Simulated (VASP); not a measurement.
# Ta2Si (I4/mcm) in VASP: notebook

The runs below take Ta2Si through single point, with LDA.

Program: VASP 6.6.1. These are calculated values, not measurements. Logs are shortened: lines on timing, memory, paths and dates and some standing lists are left out, and cuts for length are marked.

## Step 1: The cell of the first run

It takes space group I4/mcm (No. 140, tetragonal). The conventional cell has a = 6.032 Å, b = 6.032 Å, c = 4.954 Å, α = 90.00°, β = 90.00°, γ = 90.00°. Ta (site symmetry m2m) has 4 Si at 2.58 Å and 11 Ta at 2.76 to 3.20 Å within 3.4 Å. Si (site symmetry 422) has 2 Si at 2.48 Å and 8 Ta at 2.58 Å within 3.3 Å.

## Step 2: Single point, LDA

Input file INCAR:

```
PREC = Accurate
ENCUT = 520
EDIFF = 1E-7
ISMEAR = -1
SIGMA = 0.15
LREAL = False
LASPH = True
NELM = 60
ALGO = Fast
ISIF = 2
LWAVE = False
LCHARG = True
LELF = True
LVHAR = True
NBANDS = 35
```

Input file KPOINTS:

```
regular mesh
0
Gamma
  10 10 10
```

Input file POSCAR:

```
Ta2Si
1.0
   -3.0157765227      3.0157765227      2.4768517092
    3.0157765227     -3.0157765227      2.4768517092
    3.0157765227      3.0157765227     -2.4768517092
Ta Si
4 2
Direct
    0.6620680240      0.8379319760      0.5000000000
    0.8379319760      0.3379319760      0.1758639520
    0.3379319760      0.1620680240      0.5000000000
    0.1620680240      0.6620680240      0.8241360480
    0.2500000000      0.2500000000      0.0000000000
    0.7500000000      0.7500000000      0.0000000000
```

Potentials or basis: VASP PAW LDA potentials, release 64 (Ta_pv, Si).

Run with:

```bash
$ cat potpaw_LDA.64/Ta_pv/POTCAR potpaw_LDA.64/Si/POTCAR > POTCAR
$ mpirun -np 1 vasp_std > vasp.out
```

OUTCAR:

```text
PREC = Accurate
   ENCUT = 520
   EDIFF = 1E-7
   ISMEAR = -1
   LREAL = False
   LASPH = True
   NELM = 60
   ISIF = 2

 ion  position               nearest neighbor table
   1  0.662  0.838  0.500-   6 2.58   6 2.58   5 2.58   5 2.58   3 2.76   3 2.90   3 2.90   4 3.16
                             2 3.16   4 3.16   2 3.16   4 3.20   2 3.20   4 3.20   2 3.20
   2  0.838  0.338  0.176-   5 2.58   6 2.58   6 2.58   5 2.58   4 2.76   4 2.90   4 2.90   3 3.16
                             1 3.16   1 3.16   3 3.16   3 3.20   1 3.20   3 3.20   1 3.20
   3  0.338  0.162  0.500-   5 2.58   5 2.58   6 2.58   6 2.58   1 2.76   1 2.90   1 2.90   4 3.16
                             2 3.16   4 3.16   2 3.16   4 3.20   2 3.20   2 3.20   4 3.20
   4  0.162  0.662  0.824-   5 2.58   6 2.58   6 2.58   5 2.58   2 2.76   2 2.90   2 2.90   1 3.16
                             3 3.16   3 3.16   1 3.16   3 3.20   1 3.20   1 3.20   3 3.20
   5  0.250  0.250  0.000-   6 2.48   6 2.48   2 2.58   4 2.58   3 2.58   3 2.58   2 2.58   4 2.58
                             1 2.58   1 2.58
   6  0.750  0.750  0.000-   5 2.48   5 2.48   2 2.58   4 2.58   1 2.58   1 2.58   3 2.58   3 2.58
                             4 2.58   2 2.58

  LATTYP: Found a body centered tetragonal cell.
 ALAT       =     6.0315530454
 C/A-ratio  =     0.8212981600

  Lattice vectors:

 A1 = (  -3.0157765227,   3.0157765227,   2.4768517092)
 A2 = (   3.0157765227,  -3.0157765227,   2.4768517092)
 A3 = (   3.0157765227,   3.0157765227,  -2.4768517092)

Analysis of symmetry for initial positions (statically):
=====================================================================
 Subroutine PRICEL returns:
 Original cell was already a primitive cell.

 Routine SETGRP: Setting up the symmetry group for a
 body centered tetragonal supercell.

 Subroutine GETGRP returns: Found 16 space group operations
 (whereof  8 operations were pure point group operations)
 out of a pool of 16 trial point group operations.

The static configuration has the point symmetry C_4h.
 The point group associated with its full space group is D_4h.

Analysis of symmetry for dynamics (positions and initial velocities):
=====================================================================
 Subroutine PRICEL returns:
 Original cell was already a primitive cell.

 Routine SETGRP: Setting up the symmetry group for a
 body centered tetragonal supercell.

 Subroutine GETGRP returns: Found 16 space group operations
 (whereof  8 operations were pure point group operations)
 out of a pool of 16 trial point group operations.

The dynamic configuration has the point symmetry C_4h.
 The point group associated with its full space group is D_4h.

 Subroutine INISYM returns: Found 16 space group operations
 (whereof  8 operations are pure point group operations),
 and found     1 'primitive' translations

----------------------------------------------------------------------------------------

                                     Primitive cell

  volume of cell :      90.1070

  direct lattice vectors                    reciprocal lattice vectors
    -3.015776523  3.015776523  2.476851709     0.000000000  0.165794778  0.201869171
     3.015776523 -3.015776523  2.476851709     0.165794778  0.000000000  0.201869171
     3.015776523  3.015776523 -2.476851709     0.165794778  0.165794778  0.000000000

  length of vectors
     4.931998627  4.931998627  4.931998627     0.261226091  0.261226091  0.234469224

  position of ions in fractional coordinates (direct lattice)
     0.662068024  0.837931976  0.500000000
     0.837931976  0.337931976  0.175863952
     0.337931976  0.162068024  0.500000000
     0.162068024  0.662068024  0.824136048
     0.250000000  0.250000000  0.000000000
     0.750000000  0.750000000  0.000000000

  ion indices of the primitive-cell ions
   primitive index   ion index
                 1           1
                 2           2
                 3           3
                 4           4
                 5           5
                 6           6

----------------------------------------------------------------------------------------

 KPOINTS: regular mesh

Automatic generation of k-mesh.
 Grid dimensions read from file:
 generate k-points for:   10   10   10

 Generating k-lattice:

  Cartesian coordinates                     Fractional coordinates (reciprocal lattice)
     0.000000000  0.016579478  0.020186917     0.100000000 -0.000000000  0.000000000
     0.016579478  0.000000000  0.020186917    -0.000000000  0.100000000  0.000000000
     0.016579478  0.016579478  0.000000000     0.000000000  0.000000000  0.100000000

  Length of vectors
     0.026122609  0.026122609  0.023446922

  Shift w.r.t. Gamma in fractional coordinates (k-lattice)
     0.000000000  0.000000000  0.000000000

 Subroutine IBZKPT returns following result:
 ===========================================

 Found    102 irreducible k-points:

 Following reciprocal coordinates:
            Coordinates               Weight
  0.000000  0.000000  0.000000      1.000000
  0.100000 -0.000000  0.000000      8.000000
  0.200000 -0.000000  0.000000      8.000000
  0.300000 -0.000000  0.000000      8.000000
  0.400000  0.000000  0.000000      8.000000
  0.500000 -0.000000  0.000000      4.000000
[... 16 lines left out ...]
  0.300000  0.300000  0.000000      8.000000
  0.400000  0.300000  0.000000     16.000000
 [... further k-points ...]
   k-points           NKPTS =    102   k-points in BZ     NKDIM =    102   number of bands    NBANDS=     35
   number of dos      NEDOS =    301   number of ions     NIONS =      6
   total plane-waves  NPLWV =  64000
   dimension x,y,z NGX =    40 NGY =   40 NGZ =   40
   dimension x,y,z NGXF=    80 NGYF=   80 NGZF=   80
   ions per type =               4   2
   NGX,Y,Z   is equivalent  to a cutoff of  13.48, 13.48, 13.48 a.u.
   NGXF,Y,Z  is equivalent  to a cutoff of  26.97, 26.97, 26.97 a.u.
 SYSTEM =  unknown system
   PREC   = accura    normal or accurate (medium, high low for compatibility)
   ISTART =      0    job   : 0-new  1-cont  2-samecut
   ICHARG =      2    charge: 1-file 2-atom 10-const
   ISPIN  =      1    spin polarized calculation?
   LNONCOLLINEAR =      F non collinear calculations
   LSORBIT =      F    spin-orbit coupling
   LASPH  =      T    aspherical Exc in radial PAW
   ENCUT  =  520.0 eV  38.22 Ry    6.18 a.u.   9.17  9.17  9.17*2*pi/ulx,y,z
   NELM   =     60;   NELMIN=  2; NELMDL= -5     # of ELM steps
   EDIFF  = 0.1E-06   stopping-criterion for ELM
   LREAL  =      F    real-space projection
   EDIFFG = 0.1E-05   stopping-criterion for IOM
   NSW    =      0    number of steps for IOM
   IBRION =     -1    ionic relax: 0-MD 1-quasi-New 2-CG
   NFREE  =      0    steps in history (QN), initial steepest desc. (CG)
   ISIF   =      2    stress and relaxation
   ISYM   =      2    0-nonsym 1-usesym 2-fastsym
   POTIM  = 0.5000    time-step for ionic-motion
   TEBEG  =    0.0;   TEEND  =   0.0 temperature during run
   PSTRESS=    0.0 pullay stress
   NELECT =      52.0000    total number of electrons
   NUPDOWN=      -1.0000    fix difference up-down
   EMIN   =  10.00;   EMAX   =-10.00  energy-range for DOS
   EFERMI =   0.00;   METHOD = LEGACY
   ISMEAR =    -1;   SIGMA  =   0.15  broadening in eV -4-tet -1-fermi 0-gaus
   EFERMI_NEDOS =   21; number of points for ismear=-14 and -15
   IALGO  =     68    algorithm
   IMIX   =      4    mixing-type and parameters
     AMIX     =   0.40;   BMIX     =  1.00
     AMIX_MAG =   1.60;   BMIX_MAG =  1.00
  volume/ion in A,a.u.               =      15.02       101.35
  Fermi-wavevector in a.u.,A,eV,Ry     =   1.362981  2.575661 25.275782  1.857718
  Thomas-Fermi vector in A             =   2.489424
   LORBIT       =      0    0 simple, 1 ext, 2 COOP (PROOUT), +10 PAW based schemes
   GGA     = CA    functional components
   LHFCALC =     F    Hartree Fock is set to
   AEXX    =    0.0000 exact exchange contribution
   IVDW    =     0    specifies the selected vdW correction
   LEPSILON=     F    determine dielectric tensor
   LRPA    =     F    only Hartree local field effects (RPA)
 non-spin polarized calculation
 RMM-DIIS sequential band-by-band and
  energy-cutoff  :      520.00
  volume of cell :       90.11
 maximum number of plane-waves:      2450
 NGX is ok and might be reduce to    40

 number of electron      52.0000001 magnetization

 Free energy of the ion-electron system (eV)
  ---------------------------------------------------
  ext. energy  EPLUGINS =         0.00000000
  ---------------------------------------------------
  free energy    TOTEN  =       -66.77382413 eV

  energy without entropy =      -66.51650537  energy(sigma->0) =      -66.64516475

 E-fermi :   8.1112     XC(G=0): -12.9129

 val. band max:        8.1051840429   @ k =  -0.3000  -0.3000   0.1000
 cond. band min:       8.1211469201   @ k =   0.5000   0.5000   0.3000
 fundamental gap:      0.0159628771
 Fermi energy:         8.1112025099

 k-point     1 :       0.0000    0.0000    0.0000
  band No.  band energies     occupation
      1     -26.1771      2.00000
      2     -26.1266      2.00000
      3     -26.1266      2.00000
      4     -26.0742      2.00000
      5     -26.0656      2.00000
      6     -26.0656      2.00000
[... 27 lines left out ...]
     34      12.7507      0.00000
     35      14.2482      0.00000

 k-point     2 :       0.1000   -0.0000    0.0000
  band No.  band energies     occupation
      1     -26.1999      2.00000
      2     -26.1661      2.00000
      3     -26.1434      2.00000
      4     -26.0554      2.00000
      5     -26.0337      2.00000
      6     -26.0267      2.00000
[... 27 lines left out ...]
     34      12.4595      0.00000
     35      14.0082      0.00000

 k-point     3 :       0.2000   -0.0000    0.0000
  band No.  band energies     occupation
      1     -26.2395      2.00000
      2     -26.2181      2.00000
      3     -26.1621      2.00000
      4     -26.0169      2.00000
      5     -26.0072      2.00000
      6     -25.9713      2.00000
[... 27 lines left out ...]
     34      12.8417      0.00000
     35      13.5925      0.00000

 k-point     4 :       0.3000   -0.0000    0.0000
  band No.  band energies     occupation
      1     -26.2730      2.00000
      2     -26.2598      2.00000
      3     -26.1530      2.00000
      4     -26.0070      2.00000
      5     -25.9989      2.00000
      6     -25.9144      2.00000
[... 27 lines left out ...]
     34      12.4808      0.00000
     35      12.9697      0.00000

 k-point     5 :       0.4000    0.0000    0.0000
  band No.  band energies     occupation
      1     -26.2932      2.00000
      2     -26.2869      2.00000
      3     -26.1079      2.00000
      4     -26.0116      2.00000
      5     -25.9974      2.00000
      6     -25.8866      2.00000
[... 638 lines left out ...]
 k-point    22 :      -0.2000    0.2000    0.0000
  band No.  band energies     occupation
      1     -26.2000      2.00000
      2     -26.1327      2.00000
      3     -26.1243      2.00000
      4     -26.1170      2.00000
      5     -26.0667      2.00000
      6     -25.9872      2.00000
[... 27 lines left out ...]
     34      12.8642      0.00000
     35      13.4488      0.00000

 k-point    23 :       0.3000    0.3000    0.0000
  band No.  band energies     occupation
      1     -26.3087      2.00000
      2     -26.1711      2.00000
      3     -26.1534      2.00000
      4     -26.0571      2.00000
      5     -26.0330      2.00000
      6     -25.9021      2.00000
[... 27 lines left out ...]
     34      11.9385      0.00000
     35      13.0229      0.00000

 k-point    24 :       0.4000    0.3000    0.0000
  band No.  band energies     occupation
      1     -26.2862      2.00000
      2     -26.1703      2.00000
      3     -26.1512      2.00000
      4     -26.0697      2.00000
      5     -26.0123      2.00000
      6     -25.9197      2.00000
[... 27 lines left out ...]
     34      12.1989      0.00000
     35      12.7900      0.00000

 [... further k-points ...]

------------------------ aborting loop because EDIFF is reached ----------------------------------------

  FORCE on cell =-STRESS in cart. coord.  units (eV):
  Direction    XX          YY          ZZ          XY          YZ          ZX
  --------------------------------------------------------------------------------------
  -------------------------------------------------------------------------------------
  Total        5.0710038      5.0710038      5.0437356      0.0000000      0.0000000      0.0000000
  in kB       90.1667066     90.1667066     89.6818557      0.0000000      0.0000000      0.0000000
  external PRESSURE =      90.0050897 kB  Pullay stress =       0.0000000 kB

 VOLUME and BASIS-vectors are now :
 -----------------------------------------------------------------------------
  energy-cutoff  :      520.00
  volume of cell :       90.11
      direct lattice vectors                 reciprocal lattice vectors
    -3.015776523  3.015776523  2.476851709     0.000000000  0.165794778  0.201869171
     3.015776523 -3.015776523  2.476851709     0.165794778  0.000000000  0.201869171
     3.015776523  3.015776523 -2.476851709     0.165794778  0.165794778  0.000000000

 POSITION                                       TOTAL-FORCE (eV/Angst)
 -----------------------------------------------------------------------------------
      2.03825      0.97752      2.47685         0.005769     -0.005769      0.000000
     -0.97752      2.03825      2.47685         0.005769      0.005769      0.000000
      0.97752      2.03825      0.00000        -0.005769      0.005769     -0.000000
      3.99330      0.97752      0.00000        -0.005769     -0.005769     -0.000000
      0.00000      0.00000      1.23843        -0.000000      0.000000     -0.000000
      0.00000      0.00000      3.71528        -0.000000      0.000000     -0.000000
 -----------------------------------------------------------------------------------
    total drift:                                0.000000      0.000000     -0.000000

  FREE ENERGIE OF THE ION-ELECTRON SYSTEM (eV)
  ---------------------------------------------------
  free  energy   TOTEN  =       -66.7738241256 eV

  energy  without entropy=      -66.5165053705  energy(sigma->0) =      -66.64516475
```

Wall time 4.8 min (1 thread of Intel Xeon 6975P-C (Granite Rapids), shared host); peak memory 0.37 GiB.

What came out:

```yaml
Free_energy: -66.7738 eV
Pressure: 9.0 GPa
Largest_force: 0.008 eV/Å
Band_gap_on_the_k_mesh: zero (bands 26 and 27 overlap by 0.79 eV)
```

Forces in eV/Å, atoms in the order of the input:
```
Ta   0.006 -0.006  0.000
Ta   0.006  0.006  0.000
Ta  -0.006  0.006  0.000
Ta  -0.006 -0.006  0.000
Si   0.000  0.000  0.000
Si   0.000  0.000  0.000
```

Levels at points of the mesh, in eV from the Fermi level:
```tsv
k point	band 23	band 24	band 25	band 26	band 27	band 28	band 29	band 30
(0.00, 0.00, 0.00)	-2.56	-2.03	0.20	0.25	0.93	1.37	1.37	1.70
(0.50, 0.00, 0.00)	-2.10	-2.10	-0.95	-0.95	0.68	0.68	2.01	2.01
(0.50, 0.50, 0.00)	-1.89	-1.40	-0.26	0.03	0.07	0.70	1.43	1.91
(0.50, 0.50, 0.50)	-1.12	-1.11	-1.05	-1.05	-0.26	0.14	0.70	0.70
```

Caveat: the cell stands under pressure; spin-orbit coupling is left out, which moves the levels of the heavy elements.

## Step 3: Single point, LDA (15.19 Å³/atom)

This run uses another cell than the first one, of 15.19 Å³/atom.

Input file INCAR:

```
SYSTEM = Ta2Si
  PREC = Accurate
  ENCUT = 520
  EDIFF = 1E-6
  ISMEAR = -1
  SIGMA = 0.15
  LREAL = .False.
  LASPH = .True.
  NELM = 100
  ALGO = Fast
  ISIF = 2
  LWAVE = .False.
  LCHARG = .False.
  GGA = CA
  NBANDS = 35
```

Input file KPOINTS:

```
Automatic mesh
0
Gamma
  10 10 10
  0 0 0
```

Input file POSCAR:

```
Ta2Si
1.0
   -3.0270162650      3.0270162650      2.4872491781
    3.0270162650     -3.0270162650      2.4872491781
    3.0270162650      3.0270162650     -2.4872491781
Ta Si
4 2
Direct
    0.6621979404      0.8378020596      0.5000000000
    0.8378020596      0.3378020596      0.1756041192
    0.3378020596      0.1621979404      0.5000000000
    0.1621979404      0.6621979404      0.8243958808
    0.2500000000      0.2500000000      0.0000000000
    0.7500000000      0.7500000000      0.0000000000
```

Potentials or basis: VASP PAW LDA potentials, release 64 (Ta_pv, Si).

Run with:

```bash
$ cat potpaw_LDA.64/Ta_pv/POTCAR potpaw_LDA.64/Si/POTCAR > POTCAR
$ mpirun -np 1 vasp_std > vasp.out
```

It took 4.4 min on 1 thread of Intel Xeon 6975P-C (Granite Rapids), shared host; peak memory 0.37 GiB.

It converged, with:

```yaml
Free_energy: -66.8231 eV
Pressure: 5.9 GPa
Largest_force: 0.008 eV/Å
Band_gap_on_the_k_mesh: zero (bands 26 and 27 overlap by 0.78 eV)
```

Forces in eV/Å, atoms in the order of the input:
```
Ta   0.005 -0.005  0.000
Ta   0.005  0.005  0.000
Ta  -0.005  0.005  0.000
Ta  -0.005 -0.005  0.000
Si   0.000  0.000  0.000
Si   0.000  0.000  0.000
```

Levels at points of the mesh, in eV from the Fermi level:
| k point | band 23 | band 24 | band 25 | band 26 | band 27 | band 28 | band 29 | band 30 |
| --- | --- | --- | --- | --- | --- | --- | --- | --- |
| (0.00, 0.00, 0.00) | -2.55 | -2.01 | 0.20 | 0.25 | 0.92 | 1.36 | 1.36 | 1.68 |
| (0.50, 0.00, 0.00) | -2.07 | -2.07 | -0.96 | -0.96 | 0.68 | 0.68 | 1.99 | 1.99 |
| (0.50, 0.50, 0.00) | -1.90 | -1.40 | -0.25 | 0.03 | 0.07 | 0.70 | 1.41 | 1.89 |
| (0.50, 0.50, 0.50) | -1.10 | -1.09 | -1.03 | -1.03 | -0.25 | 0.15 | 0.70 | 0.70 |

Caveat: the cell stands under pressure; spin-orbit coupling is left out, which moves the levels of the heavy elements.
